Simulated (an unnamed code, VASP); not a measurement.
Cd3TeO2: VASP beside the unnamed code

```
Cd Te O
1.0
     3.33126    1.92330    4.82811
    -3.33126    1.92330    4.82811
     0.00000   -3.84661    4.82811
Cd Te O
3 1 2
Direct
  0.50000 0.00000 0.00000
  0.00000 0.50000 0.00000
  0.00000 0.00000 0.50000
  0.00000 0.00000 0.00000
  0.23156 0.23156 0.23156
  0.76844 0.76844 0.76844
```

Change from the starting cell: species swapped into the Lu2AlCo3 type (R-3m, No. 166).

Alike in both runs: functional PBE; k mesh 6 × 6 × 6; occupations gaussian, width 0.02 eV; no spin polarisation.

The unnamed code relaxed the structure, and its values are those at the end. VASP's run is a single point on that final structure, the one shown.

|  | VASP | unnamed code |
| --- | --- | --- |
| version | VASP 6.6.1 | unnamed code |
| potentials or method | VASP PAW PBE potentials, release 64 (Cd, Te, O) | scalar-relativistic, plane waves, PAW |
| plane-wave cutoff (eV) | 520 | 420 |
| valence electrons in the cell | 54 | 88 |

|  | VASP | unnamed code | unnamed code less VASP |
| --- | --- | --- | --- |
| gap on the k mesh at the Fermi level (eV) | 0.45 | 0.46 | +0.011 |
| least direct gap on the mesh (eV) | 1.16 | 1.19 | +0.035 |
| pressure (GPa) | 0.5 | 0.0 | -0.53 |
| rms of the force components (eV/Å) | 0.055 | 0.000 | -0.0546 |

VASP's potentials hold 54 valence electrons a cell and the unnamed code's 88, so a difference there can come from the potentials and not from the codes.

Spin-orbit coupling is off throughout.

Time and hardware:

- unnamed code: 21 s of wall time on 1 thread of an AMD EPYC 9R45 (Zen 5), started by `dft run input.yaml --threads 1 --pin off --max-ram 2560MiB --backend cpu --events-out ev --progress --plain --runs-dir out`.

Each run was timed once on a shared host, so it is rough. The unnamed code's time covers its whole relaxation, of 3 steps. The unnamed code was a development build.
